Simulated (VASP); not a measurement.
# Pt (Fm-3m) in VASP: relaxation of cell and atoms with PBE

Aim: the relaxation of cell and atoms of Pt with PBE.

Program: VASP 6.6.1. These are calculated values, not measurements. Logs are shortened: lines on timing, memory, paths and dates and some standing lists are left out, and cuts for length are marked.

**1. The cell of the first run**

Symmetry: Fm-3m, No. 225, cubic system. The conventional cell has a = 3.943 Å, b = 3.943 Å, c = 3.943 Å, α = 90.00°, β = 90.00°, γ = 90.00°. Pt (site symmetry m-3m) has 12 Pt at 2.79 Å within 3.7 Å.

**2. Relaxation of cell and atoms, PBE**

Input file INCAR:

```
SYSTEM = Pt
  PREC = Accurate
  ENCUT = 500
  EDIFF = 1E-7
  ISMEAR = 1
  SIGMA = 0.1
  LREAL = .FALSE.
  LASPH = .TRUE.
  NELM = 120
  ALGO = Normal
  ISIF = 3
  LWAVE = .FALSE.
  LCHARG = .FALSE.
  GGA = PE
  IBRION = 2
  NSW = 80
  EDIFFG = -0.005
  GGA_COMPAT = .FALSE.
  NELMIN = 4
```

Input file KPOINTS:

```
regular mesh
0
G
  17 17 17
  0 0 0
```

Input file POSCAR:

```
Pt
1.0
    0.0000000000      1.9715752000      1.9715752000
    1.9715752000      0.0000000000      1.9715752000
    1.9715752000      1.9715752000      0.0000000000
Pt
1
Direct
    0.0000000000      0.0000000000      0.0000000000
```

Potentials or basis: VASP PAW PBE potentials, release 64 (Pt).

Launch:

```sh
cat potpaw_PBE.64/Pt/POTCAR > POTCAR
mpirun -np 1 vasp_std > vasp.out
```

OUTCAR:

```text
SYSTEM = Pt
   PREC = Accurate
   ENCUT = 500
   EDIFF = 1E-7
   ISMEAR = 1
   LREAL = .FALSE.
   LASPH = .TRUE.
   NELM = 120
   ISIF = 3
   GGA = PE
   IBRION = 2
   NSW = 80
   EDIFFG = -0.005
   NELMIN = 4

 ion  position               nearest neighbor table
   1  0.000  0.000  0.000-

  LATTYP: Found a face centered cubic cell.
 ALAT       =     3.9431504000

  Lattice vectors:

 A1 = (   0.0000000000,   1.9715752000,   1.9715752000)
 A2 = (   1.9715752000,   0.0000000000,   1.9715752000)
 A3 = (   1.9715752000,   1.9715752000,   0.0000000000)

Analysis of symmetry for initial positions (statically):
=====================================================================
 Subroutine PRICEL returns:
 Original cell was already a primitive cell.

 Routine SETGRP: Setting up the symmetry group for a
 face centered cubic supercell.

 Subroutine GETGRP returns: Found 48 space group operations
 (whereof 48 operations were pure point group operations)
 out of a pool of 48 trial point group operations.

The static configuration has the point symmetry O_h .

Analysis of symmetry for dynamics (positions and initial velocities):
=====================================================================
 Subroutine PRICEL returns:
 Original cell was already a primitive cell.

 Routine SETGRP: Setting up the symmetry group for a
 face centered cubic supercell.

 Subroutine GETGRP returns: Found 48 space group operations
 (whereof 48 operations were pure point group operations)
 out of a pool of 48 trial point group operations.

The dynamic configuration has the point symmetry O_h .

 Subroutine INISYM returns: Found 48 space group operations
 (whereof 48 operations are pure point group operations),
 and found     1 'primitive' translations

----------------------------------------------------------------------------------------

                                     Primitive cell

  volume of cell :      15.3275

  direct lattice vectors                    reciprocal lattice vectors
     0.000000000  1.971575200  1.971575200    -0.253604326  0.253604326  0.253604326
     1.971575200  0.000000000  1.971575200     0.253604326 -0.253604326  0.253604326
     1.971575200  1.971575200  0.000000000     0.253604326  0.253604326 -0.253604326

  length of vectors
     2.788228387  2.788228387  2.788228387     0.439255578  0.439255578  0.439255578

  position of ions in fractional coordinates (direct lattice)
     0.000000000  0.000000000  0.000000000

  ion indices of the primitive-cell ions
   primitive index   ion index
                 1           1

----------------------------------------------------------------------------------------

 KPOINTS: regular mesh

Automatic generation of k-mesh.
 Grid dimensions read from file:
 generate k-points for:   17   17   17

 Generating k-lattice:

  Cartesian coordinates                     Fractional coordinates (reciprocal lattice)
    -0.014917902  0.014917902  0.014917902     0.058823529  0.000000000  0.000000000
     0.014917902 -0.014917902  0.014917902     0.000000000  0.058823529  0.000000000
     0.014917902  0.014917902 -0.014917902     0.000000000  0.000000000  0.058823529

  Length of vectors
     0.025838563  0.025838563  0.025838563

  Shift w.r.t. Gamma in fractional coordinates (k-lattice)
     0.000000000  0.000000000  0.000000000

 Subroutine IBZKPT returns following result:
 ===========================================

 Found    165 irreducible k-points:

 Following reciprocal coordinates:
            Coordinates               Weight
  0.000000  0.000000  0.000000      1.000000
  0.058824  0.000000  0.000000      8.000000
  0.117647  0.000000  0.000000      8.000000
  0.176471  0.000000  0.000000      8.000000
  0.235294  0.000000  0.000000      8.000000
  0.294118  0.000000  0.000000      8.000000
[... 16 lines left out ...]
 -0.176471  0.058824  0.000000     24.000000
 -0.117647  0.058824  0.000000     24.000000
 [... further k-points ...]
   k-points           NKPTS =    165   k-points in BZ     NKDIM =    165   number of bands    NBANDS=      9
   number of dos      NEDOS =    301   number of ions     NIONS =      1
   total plane-waves  NPLWV =   8000
   dimension x,y,z NGX =    20 NGY =   20 NGZ =   20
   dimension x,y,z NGXF=    40 NGYF=   40 NGZF=   40
   ions per type =               1
   NGX,Y,Z   is equivalent  to a cutoff of  11.92, 11.92, 11.92 a.u.
   NGXF,Y,Z  is equivalent  to a cutoff of  23.85, 23.85, 23.85 a.u.
 SYSTEM =  Pt
   PREC   = accura    normal or accurate (medium, high low for compatibility)
   ISTART =      0    job   : 0-new  1-cont  2-samecut
   ICHARG =      2    charge: 1-file 2-atom 10-const
   ISPIN  =      1    spin polarized calculation?
   LNONCOLLINEAR =      F non collinear calculations
   LSORBIT =      F    spin-orbit coupling
   LASPH  =      T    aspherical Exc in radial PAW
   ENCUT  =  500.0 eV  36.75 Ry    6.06 a.u.   5.08  5.08  5.08*2*pi/ulx,y,z
   NELM   =    120;   NELMIN=  4; NELMDL= -5     # of ELM steps
   EDIFF  = 0.1E-06   stopping-criterion for ELM
   LREAL  =      F    real-space projection
   EDIFFG = -.5E-02   stopping-criterion for IOM
   NSW    =     80    number of steps for IOM
   IBRION =      2    ionic relax: 0-MD 1-quasi-New 2-CG
   NFREE  =      1    steps in history (QN), initial steepest desc. (CG)
   ISIF   =      3    stress and relaxation
   ISYM   =      2    0-nonsym 1-usesym 2-fastsym
   POTIM  = 0.5000    time-step for ionic-motion
   TEBEG  =    0.0;   TEEND  =   0.0 temperature during run
   PSTRESS=    0.0 pullay stress
   NELECT =      10.0000    total number of electrons
   NUPDOWN=      -1.0000    fix difference up-down
   EMIN   =  10.00;   EMAX   =-10.00  energy-range for DOS
   EFERMI =   0.00;   METHOD = LEGACY
   ISMEAR =     1;   SIGMA  =   0.10  broadening in eV -4-tet -1-fermi 0-gaus
   EFERMI_NEDOS =   21; number of points for ismear=-14 and -15
   IALGO  =     38    algorithm
   IMIX   =      4    mixing-type and parameters
     AMIX     =   0.40;   BMIX     =  1.00
     AMIX_MAG =   1.60;   BMIX_MAG =  1.00
  volume/ion in A,a.u.               =      15.33       103.43
  Fermi-wavevector in a.u.,A,eV,Ry     =   1.419879  2.683183 27.430131  2.016058
  Thomas-Fermi vector in A             =   2.540854
   LORBIT       =      0    0 simple, 1 ext, 2 COOP (PROOUT), +10 PAW based schemes
   GGA     = PE    functional components
   LHFCALC =     F    Hartree Fock is set to
   AEXX    =    0.0000 exact exchange contribution
   IVDW    =     0    specifies the selected vdW correction
   LEPSILON=     F    determine dielectric tensor
   LRPA    =     F    only Hartree local field effects (RPA)
 conjugate gradient relaxation of ions
 non-spin polarized calculation
 Methfessel and Paxton  Order N= 1 SIGMA  =   0.10
  energy-cutoff  :      500.00
  volume of cell :       15.33
 maximum number of plane-waves:       398
   NGX = 11   NGY = 11   NGZ = 11

--------------------------------------- Ionic step        1  -------------------------------------------

 number of electron      10.0000002 magnetization

 Free energy of the ion-electron system (eV)
  ---------------------------------------------------
  ext. energy  EPLUGINS =         0.00000000
  ---------------------------------------------------
  free energy    TOTEN  =        -6.09626648 eV

  energy without entropy =       -6.09486289  energy(sigma->0) =       -6.09579862

------------------------ aborting loop because EDIFF is reached ----------------------------------------

  FORCE on cell =-STRESS in cart. coord.  units (eV):
  Direction    XX          YY          ZZ          XY          YZ          ZX
  --------------------------------------------------------------------------------------
  -------------------------------------------------------------------------------------
  Total        0.4558603      0.4558603      0.4558603      0.0000000      0.0000000     -0.0000000
  in kB       47.6510373     47.6510373     47.6510373      0.0000000      0.0000000     -0.0000000
  external PRESSURE =      47.6510373 kB  Pullay stress =       0.0000000 kB
[... 20 lines left out ...]
  energy  without entropy=       -6.0948628910  energy(sigma->0) =       -6.09579862

--------------------------------------- Ionic step        2  -------------------------------------------

 number of electron       9.9999997 magnetization

 E-fermi :   9.7445     XC(G=0): -13.0051

 val. band max:        9.7407811917   @ k =   0.4706   0.4706   0.0000
 cond. band min:       9.7473490239   @ k =  -0.4706   0.0588   0.0000
 fundamental gap:      0.0065678322
 Fermi energy:         9.7445111421

 k-point     1 :       0.0000    0.0000    0.0000
  band No.  band energies     occupation
      1       0.4347      2.00000
      2       6.4484      2.00000
      3       6.4484      2.00000
      4       6.4484      2.00000
      5       8.3315      2.00000
      6       8.3315      2.00000
      7      24.5947      0.00000
      8      29.1055      0.00000
      9      29.1055      0.00000
[... 343 lines left out ...]
  energy  without entropy=       -6.0988986487  energy(sigma->0) =       -6.09985741

--------------------------------------- Ionic step        4  -------------------------------------------

 number of electron      10.0000002 magnetization

 Free energy of the ion-electron system (eV)
  ---------------------------------------------------
  ext. energy  EPLUGINS =         0.00000000
  ---------------------------------------------------
  free energy    TOTEN  =        -6.10033819 eV

  energy without entropy =       -6.09890099  energy(sigma->0) =       -6.09985912

 E-fermi :  10.6005     XC(G=0): -13.2850

 val. band max:       10.5958005041   @ k =  -0.4118   0.3529   0.1176
 cond. band min:      10.6011283807   @ k =   0.4706   0.4706   0.0000
 fundamental gap:      0.0053278766
 Fermi energy:        10.6004791058

 k-point     1 :       0.0000    0.0000    0.0000
  band No.  band energies     occupation
      1       0.7814      2.00000
      2       7.0355      2.00000
      3       7.0355      2.00000
      4       7.0355      2.00000
      5       9.0724      2.00000
      6       9.0724      2.00000
      7      25.3466      0.00000
      8      30.1204      0.00000
      9      30.1204      0.00000
[... 304 lines left out ...]
  FREE ENERGIE OF THE ION-ELECTRON SYSTEM (eV)
  ---------------------------------------------------
  free  energy   TOTEN  =        -6.1003381905 eV

  energy  without entropy=       -6.0989009870  energy(sigma->0) =       -6.09985912

 reached required accuracy - stopping structural energy minimisation
```

Wall time 30 s (1 thread of Intel Xeon 8481C, shared host); peak memory 0.15 GiB.

Results:

| Property | Result |
| --- | --- |
| Free energy | -6.1003 eV |
| Relaxed volume | 15.61 Å³/atom |
| Relaxed cell | a = 2.805 Å, b = 2.805 Å, c = 2.805 Å, α = 60.00°, β = 60.00°, γ = 60.00° |
| Space group after relaxing (to 0.1 Å) | Fm-3m (No. 225) |
| Energy gained by relaxing | 4.1 meV/atom |
| Ionic steps | 4 |
| Pressure after relaxing | 0.0 GPa |
| Band gap on the k mesh | zero (bands 5 and 6 overlap by 2.05 eV) |

Step by step:
| step | energy change (eV) | largest force (eV/Å) | pressure (GPa) | volume (Å³) |
| --- | --- | --- | --- | --- |
| 1 | 0.0000 | 0.0000 | 4.77 | 15.33 |
| 2 | 0.0215 | 0.0000 | -10.32 | 16.36 |
| 3 | -0.0041 | 0.0000 | -0.06 | 15.61 |
| 4 | -0.0041 | 0.0000 | 0.02 | 15.61 |

Final structure:
```yaml
crystal:
  lattice:
    - [0.00000, 1.98349, 1.98349]
    - [1.98349, 0.00000, 1.98349]
    - [1.98349, 1.98349, 0.00000]
  atoms:
    - { symbol: Pt, position: [0.00000, 0.00000, 0.00000] }
```

Levels at points of the mesh, in eV from the Fermi level:
| k point | band 3 | band 4 | band 5 | band 6 | band 7 | band 8 |
| --- | --- | --- | --- | --- | --- | --- |
| (0.00, 0.00, 0.00) | -3.56 | -3.56 | -1.53 | -1.53 | 14.75 | 19.52 |

Caveat: spin-orbit coupling is left out, which moves the levels of the heavy elements.
